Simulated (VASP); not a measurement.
# GaSbH2 in VASP: notebook

GaSbH2 is run at these levels: PBE+D3(BJ); tasks: single point.

Program: VASP 6.6.1. These are calculated values, not measurements. Logs are shortened: lines on timing, memory, paths and dates and some standing lists are left out, and cuts for length are marked.

## 1. The cell of the first run

The cell holds a slab with vacuum, 4 atoms: a = 4.349 Å, b = 4.349 Å, c = 18.705 Å, α = 90.00°, β = 90.00°, γ = 120.00°.

## 2. Single point, PBE+D3(BJ)

INCAR

```
ALGO     = Normal         # electronic algorithm
DIPOL    = 0.5 0.5 0.312
EDIFF    = 1E-6           # SCF threshold, eV
ENCUT    = 400            # plane-wave cutoff, eV
GGA      = PE             # functional
GGA_COMPAT= F            
IDIPOL   = 3            
ISIF     = 2              # what is computed and relaxed
ISMEAR   = 0              # smearing method
IVDW     = 12             # dispersion correction
LASPH    = T              # aspherical terms in the spheres
LCHARG   = F              # write CHGCAR
LDIPOL   = T            
LREAL    = F              # projectors in reciprocal space
LWAVE    = F              # write WAVECAR
NBANDS   = 18             # bands
NELM     = 120            # most SCF steps
NELMDL   = -8           
PREC     = Accurate       # precision mode
SIGMA    = 0.05           # smearing width, eV
```

KPOINTS

```
k-points
0
Gamma
  6 6 1
```

POSCAR

```
GaSbH2
1.0
    4.3491655207      0.0000000000      0.0000000000
   -2.1745827604      3.7664878262      0.0000000000
    0.0000000000      0.0000000000     18.7051453226
Ga Sb H
1 1 2
Direct
    0.3333333333      0.6666666667      0.2515428371
    0.6666666667      0.3333333333      0.2138449037
    0.0995622493      0.5497815216      0.3905420245
   -0.0995622493      0.4502184784      0.3905420245
```

Potentials or basis: VASP PAW PBE potentials, release 64 (Ga_d, Sb, H).

Started as:

```console
> cat potpaw_PBE.64/Ga_d/POTCAR potpaw_PBE.64/Sb/POTCAR potpaw_PBE.64/H/POTCAR > POTCAR
> mpirun -np 1 vasp_std > vasp.out
```

OUTCAR:

```text
EDIFF = 1E-6
   ENCUT = 400
   GGA = PE
   ISIF = 2
   ISMEAR = 0
   IVDW = 12
   LASPH = T
   LREAL = F
   NELM = 120
   NELMDL = -8
   PREC = Accurate
 IVDW          = 12

 ion  position               nearest neighbor table
   1  0.333  0.667  0.252-   2 2.61   2 2.61   2 2.61
   2  0.667  0.333  0.214-   1 2.61   1 2.61   1 2.61
   3  0.100  0.550  0.391-   4 0.75
   4  0.900  0.450  0.391-   3 0.75

  LATTYP: Found a hexagonal cell.
 ALAT       =     4.3491655207
 C/A-ratio  =     4.3008584598

  Lattice vectors:

 A1 = (   4.3491655207,   0.0000000000,   0.0000000000)
 A2 = (  -2.1745827604,   3.7664878262,   0.0000000000)
 A3 = (   0.0000000000,   0.0000000000,  18.7051453226)

Analysis of symmetry for initial positions (statically):
=====================================================================
 Subroutine PRICEL returns:
 Original cell was already a primitive cell.

 Routine SETGRP: Setting up the symmetry group for a
 hexagonal supercell.

 Subroutine GETGRP returns: Found  2 space group operations
 (whereof  2 operations were pure point group operations)
 out of a pool of 24 trial point group operations.

The static configuration has the point symmetry C_1h.

Analysis of symmetry for dynamics (positions and initial velocities):
=====================================================================
 Subroutine PRICEL returns:
 Original cell was already a primitive cell.

 Routine SETGRP: Setting up the symmetry group for a
 hexagonal supercell.

 Subroutine GETGRP returns: Found  2 space group operations
 (whereof  2 operations were pure point group operations)
 out of a pool of 24 trial point group operations.

The dynamic configuration has the point symmetry C_1h.

 Subroutine INISYM returns: Found  2 space group operations
 (whereof  2 operations are pure point group operations),
 and found     1 'primitive' translations

----------------------------------------------------------------------------------------

                                     Primitive cell

  volume of cell :     306.4105

  direct lattice vectors                    reciprocal lattice vectors
     4.349165521  0.000000000  0.000000000     0.229929166  0.132749666  0.000000000
    -2.174582760  3.766487826  0.000000000     0.000000000  0.265499332  0.000000000
     0.000000000  0.000000000 18.705145323     0.000000000  0.000000000  0.053461226

  length of vectors
     4.349165521  4.349165521 18.705145323     0.265499332  0.265499332  0.053461226

  position of ions in fractional coordinates (direct lattice)
     0.333333333  0.666666667  0.251542837
     0.666666667  0.333333333  0.213844904
     0.099562249  0.549781522  0.390542025
     0.900437751  0.450218478  0.390542025

  ion indices of the primitive-cell ions
   primitive index   ion index
                 1           1
                 2           2
                 3           3
                 4           4

----------------------------------------------------------------------------------------

 KPOINTS: k-points

Automatic generation of k-mesh.
 Grid dimensions read from file:
 generate k-points for:    6    6    1

 Generating k-lattice:

  Cartesian coordinates                     Fractional coordinates (reciprocal lattice)
     0.038321528  0.022124944  0.000000000     0.166666667  0.000000000  0.000000000
     0.000000000  0.044249889  0.000000000     0.000000000  0.166666667  0.000000000
     0.000000000  0.000000000  0.053461226     0.000000000  0.000000000  1.000000000

  Length of vectors
     0.044249889  0.044249889  0.053461226

  Shift w.r.t. Gamma in fractional coordinates (k-lattice)
     0.000000000  0.000000000  0.000000000

 Subroutine IBZKPT returns following result:
 ===========================================

 Found     13 irreducible k-points:

 Following reciprocal coordinates:
            Coordinates               Weight
  0.000000  0.000000  0.000000      1.000000
  0.166667  0.000000  0.000000      2.000000
  0.000000  0.166667  0.000000      4.000000
  0.333333  0.000000  0.000000      2.000000
  0.000000  0.333333  0.000000      4.000000
  0.500000 -0.000000  0.000000      1.000000
  0.000000  0.500000  0.000000      2.000000
  0.166667  0.166667  0.000000      4.000000
 -0.166667  0.333333  0.000000      2.000000
  0.333333  0.166667  0.000000      4.000000
 -0.166667  0.500000  0.000000      4.000000
  0.500000  0.333333  0.000000      4.000000
  0.333333  0.333333  0.000000      2.000000
   k-points           NKPTS =     13   k-points in BZ     NKDIM =     13   number of bands    NBANDS=     18
   number of dos      NEDOS =    301   number of ions     NIONS =      4
   total plane-waves  NPLWV =  98784
   dimension x,y,z NGX =    28 NGY =   28 NGZ =  126
   dimension x,y,z NGXF=    56 NGYF=   56 NGZF=  252
   ions per type =               1   1   2
   NGX,Y,Z   is equivalent  to a cutoff of  10.70, 10.70, 11.20 a.u.
   NGXF,Y,Z  is equivalent  to a cutoff of  21.41, 21.41, 22.40 a.u.
 SYSTEM =  unknown system
   PREC   = accura    normal or accurate (medium, high low for compatibility)
   ISTART =      0    job   : 0-new  1-cont  2-samecut
   ICHARG =      2    charge: 1-file 2-atom 10-const
   ISPIN  =      1    spin polarized calculation?
   LNONCOLLINEAR =      F non collinear calculations
   LSORBIT =      F    spin-orbit coupling
   LASPH  =      T    aspherical Exc in radial PAW
   ENCUT  =  400.0 eV  29.40 Ry    5.42 a.u.   7.09  7.09 30.50*2*pi/ulx,y,z
   NELM   =    120;   NELMIN=  2; NELMDL= -8     # of ELM steps
   EDIFF  = 0.1E-05   stopping-criterion for ELM
   LREAL  =      F    real-space projection
   EDIFFG = 0.1E-04   stopping-criterion for IOM
   NSW    =      0    number of steps for IOM
   IBRION =     -1    ionic relax: 0-MD 1-quasi-New 2-CG
   NFREE  =      0    steps in history (QN), initial steepest desc. (CG)
   ISIF   =      2    stress and relaxation
   ISYM   =      2    0-nonsym 1-usesym 2-fastsym
   POTIM  = 0.5000    time-step for ionic-motion
   TEBEG  =    0.0;   TEEND  =   0.0 temperature during run
   PSTRESS=    0.0 pullay stress
   NELECT =      20.0000    total number of electrons
   NUPDOWN=      -1.0000    fix difference up-down
   EMIN   =  10.00;   EMAX   =-10.00  energy-range for DOS
   EFERMI =   0.00;   METHOD = LEGACY
   ISMEAR =     0;   SIGMA  =   0.05  broadening in eV -4-tet -1-fermi 0-gaus
   EFERMI_NEDOS =   21; number of points for ismear=-14 and -15
   IALGO  =     38    algorithm
   IMIX   =      4    mixing-type and parameters
     AMIX     =   0.40;   BMIX     =  1.00
     AMIX_MAG =   1.60;   BMIX_MAG =  1.00
  volume/ion in A,a.u.               =      76.60       516.94
  Fermi-wavevector in a.u.,A,eV,Ry     =   0.659149  1.245611  5.911425  0.434477
  Thomas-Fermi vector in A             =   1.731194
   LORBIT       =      0    0 simple, 1 ext, 2 COOP (PROOUT), +10 PAW based schemes
   GGA     = PE    functional components
   LHFCALC =     F    Hartree Fock is set to
   AEXX    =    0.0000 exact exchange contribution
   IVDW    =    12    specifies the selected vdW correction
   LEPSILON=     F    determine dielectric tensor
   LRPA    =     F    only Hartree local field effects (RPA)
 non-spin polarized calculation
 Gauss-broadening in eV      SIGMA  =   0.05
  energy-cutoff  :      400.00
  volume of cell :      306.41
 maximum number of plane-waves:      5595
   NGX = 15   NGY = 15   NGZ = 61

 dipolmoment           0.000000      0.000000      0.000021 electrons x Angstroem

 number of electron      19.9999994 magnetization

 dipolmoment           0.000000      0.000000     -0.073778 electrons x Angstroem

 Free energy of the ion-electron system (eV)
  ---------------------------------------------------
  ext. energy  EPLUGINS =         0.00000000
  ---------------------------------------------------
  free energy    TOTEN  =       -13.23878930 eV

  energy without entropy =      -13.23878930  energy(sigma->0) =      -13.23878930

 E-fermi :  -2.6855     XC(G=0):  -2.7621

 val. band max:       -2.9276701757   @ k =   0.0000   0.0000   0.0000
 cond. band min:      -2.0327007136   @ k =   0.0000   0.0000   0.0000
 fundamental gap:      0.8949694621
 Fermi energy:        -2.6854979561

 k-point     1 :       0.0000    0.0000    0.0000
  band No.  band energies     occupation
      1     -17.5244      2.00000
      2     -17.4687      2.00000
      3     -17.4649      2.00000
      4     -17.3998      2.00000
      5     -17.3952      2.00000
      6     -12.8809      2.00000
[... 10 lines left out ...]
     17       2.4836      0.00000
     18       3.5460      0.00000

 k-point     2 :       0.1667    0.0000    0.0000
  band No.  band energies     occupation
      1     -17.5196      2.00000
      2     -17.4688      2.00000
      3     -17.4687      2.00000
      4     -17.4026      2.00000
      5     -17.3911      2.00000
      6     -12.6339      2.00000
[... 10 lines left out ...]
     17       2.6236      0.00000
     18       3.4434      0.00000

 k-point     3 :       0.0000    0.1667    0.0000
  band No.  band energies     occupation
      1     -17.5199      2.00000
      2     -17.4720      2.00000
      3     -17.4656      2.00000
      4     -17.3997      2.00000
      5     -17.3935      2.00000
      6     -12.6352      2.00000
[... 10 lines left out ...]
     17       2.6148      0.00000
     18       3.5361      0.00000

 k-point     4 :       0.3333    0.0000    0.0000
  band No.  band energies     occupation
      1     -17.5094      2.00000
      2     -17.4776      2.00000
      3     -17.4689      2.00000
      4     -17.4082      2.00000
      5     -17.3826      2.00000
      6     -11.9628      2.00000
[... 144 lines left out ...]
      4     -17.4062      2.00000
      5     -17.3818      2.00000
      6     -11.4641      2.00000
[... 10 lines left out ...]
     17       3.8867      0.00000
     18       4.1436      0.00000

 k-point    12 :       0.5000    0.3333    0.0000
  band No.  band energies     occupation
      1     -17.5039      2.00000
      2     -17.4838      2.00000
      3     -17.4685      2.00000
      4     -17.4072      2.00000
      5     -17.3812      2.00000
      6     -11.4593      2.00000
[... 10 lines left out ...]
     17       3.8579      0.00000
     18       4.2256      0.00000

 k-point    13 :       0.3333    0.3333    0.0000
  band No.  band energies     occupation
      1     -17.4976      2.00000
      2     -17.4881      2.00000
      3     -17.4698      2.00000
      4     -17.4081      2.00000
      5     -17.3801      2.00000
      6     -11.1034      2.00000
[... 10 lines left out ...]
     17       4.2859      0.00000
     18       4.5388      0.00000

------------------------ aborting loop because EDIFF is reached ----------------------------------------

 vacuum level on the upper side and lower side of the slab       (xc-potential included)        -0.485         0.296

 Edisp (eV)   -0.34963

 E8    (eV) :    -0.1612

  FORCE on cell =-STRESS in cart. coord.  units (eV):
  Direction    XX          YY          ZZ          XY          YZ          ZX
  --------------------------------------------------------------------------------------
  -------------------------------------------------------------------------------------
  Total      -0.11765    -0.22003     0.62440     0.08867     0.09977     0.17281
  in kB      -0.61515    -1.15050     3.26489     0.46362     0.52170     0.90361
  external pressure =        0.50 kB  Pullay stress =        0.00 kB

 VOLUME and BASIS-vectors are now :
 -----------------------------------------------------------------------------
  energy-cutoff  :      400.00
  volume of cell :      306.41
      direct lattice vectors                 reciprocal lattice vectors
     4.349165521  0.000000000  0.000000000     0.229929166  0.132749666  0.000000000
    -2.174582760  3.766487826  0.000000000     0.000000000  0.265499332  0.000000000
     0.000000000  0.000000000 18.705145323     0.000000000  0.000000000  0.053461226

 POSITION                                       TOTAL-FORCE (eV/Angst)
 -----------------------------------------------------------------------------------
     -0.00000      2.51099      4.70515         0.054094      0.031231     -0.105483
      2.17458      1.25550      4.00000        -0.094952     -0.054821     -0.159261
     -0.76253      2.07075      7.30515         0.070574      0.040746      0.188514
      2.93712      1.69574      7.30515        -0.029716     -0.017157      0.076229
 -----------------------------------------------------------------------------------
    total drift:                               -0.000174     -0.000105      0.000651

  FREE ENERGIE OF THE ION-ELECTRON SYSTEM (eV)
  ---------------------------------------------------
  free  energy   TOTEN  =       -13.5884238519 eV

  energy  without entropy=      -13.5884238519  energy(sigma->0) =      -13.58842385

 vacuum level on the upper side and lower side of the slab         1.366         2.169
```

Run time: 67 s. Hardware: 1 thread of Intel Xeon (Emerald Rapids), shared host; peak memory 0.32 GiB.

What came out:

```
Free energy                : -13.5884 eV
Largest force              : 0.205 eV/Å
Band gap on the k mesh     : 0.90 eV
Dispersion energy per atom : -0.087 eV
```

Forces in eV/Å, atoms in the order of the input:
```
Ga   0.054  0.031 -0.105
Sb  -0.095 -0.055 -0.159
H    0.071  0.041  0.189
H   -0.030 -0.017  0.076
```

Levels at points of the mesh, in eV from the valence-band top:
```csv
k point,band 6,band 7,band 8,band 9,band 10,band 11,band 12,band 13,band 14,band 15
"(0.00, 0.00, 0.00)",-9.95,-6.35,-2.32,0.00,0.00,0.90,3.52,4.06,4.18,4.25
"(0.50, 0.00, 0.00)",-8.48,-6.37,-5.49,-1.34,-0.67,1.34,2.25,4.08,6.33,6.65
"(0.00, 0.50, 0.00)",-8.50,-6.27,-5.62,-1.34,-0.48,1.16,2.25,4.80,5.97,6.40
```

Caveat: spin-orbit coupling is left out, which moves the levels of the heavy elements.

## 3. Single point, PBE+D3(BJ)

INCAR

```
PREC = Accurate
ENCUT = 400
EDIFF = 1E-6
ISMEAR = 0
SIGMA = 0.05
LREAL = F
LASPH = T
NELM = 120
ALGO = Normal
ISIF = 2
LWAVE = F
LCHARG = F
LDIPOL = T
IDIPOL = 3
DIPOL = 0.5 0.5 0.280
GGA = PE
IVDW = 12
NBANDS = 18
GGA_COMPAT = F
NELMDL = -8
```

KPOINTS

```
Automatic mesh
0
Gamma
  6 6 1
```

Changes to POSCAR since step 2:

```diff
@@ -10,3 +10,3 @@
     0.6666666667      0.3333333333      0.2138449037
-    0.0995622493      0.5497815216      0.3905420245
-   -0.0995622493      0.4502184784      0.3905420245
+    0.1208021958      0.5604015796      0.3269231656
+   -0.1208021958      0.4395984204      0.3269231656
```

Potentials or basis: VASP PAW PBE potentials, release 64 (Ga_d, Sb, H).

Started as:

```console
> cat potpaw_PBE.64/Ga_d/POTCAR potpaw_PBE.64/Sb/POTCAR potpaw_PBE.64/H/POTCAR > POTCAR
> mpirun -np 1 vasp_std > vasp.out
```

It took 56 s on 1 thread of Intel Xeon (Emerald Rapids), shared host; peak memory 0.32 GiB.

Results (log left out):

| Property | Result |
| --- | --- |
| Free energy | -12.0863 eV |
| Largest force | 2.519 eV/Å |
| Band gap on the k mesh | 0.11 eV (least direct gap 0.48 eV) |
| Dispersion energy per atom | -0.098 eV |

Forces on the atoms (eV/Å):
```
Ga   1.089  0.629 -1.114
Sb  -1.219 -0.704 -1.274
H   -0.617 -0.356  2.416
H    0.747  0.431 -0.028
```

Levels at points of the mesh, in eV from the valence-band top:
```
           k point  band 8  band 9  band 10  band 11  band 12  band 13
(0.00, 0.00, 0.00)   -1.57   -0.42    -0.37     0.11     3.23     3.49
(0.50, 0.00, 0.00)   -4.46   -1.83    -1.64     1.55     2.38     4.92
(0.00, 0.50, 0.00)   -5.37   -1.72    -0.37     0.52     2.17     4.98
```

Caveat: spin-orbit coupling is left out, which moves the levels of the heavy elements.
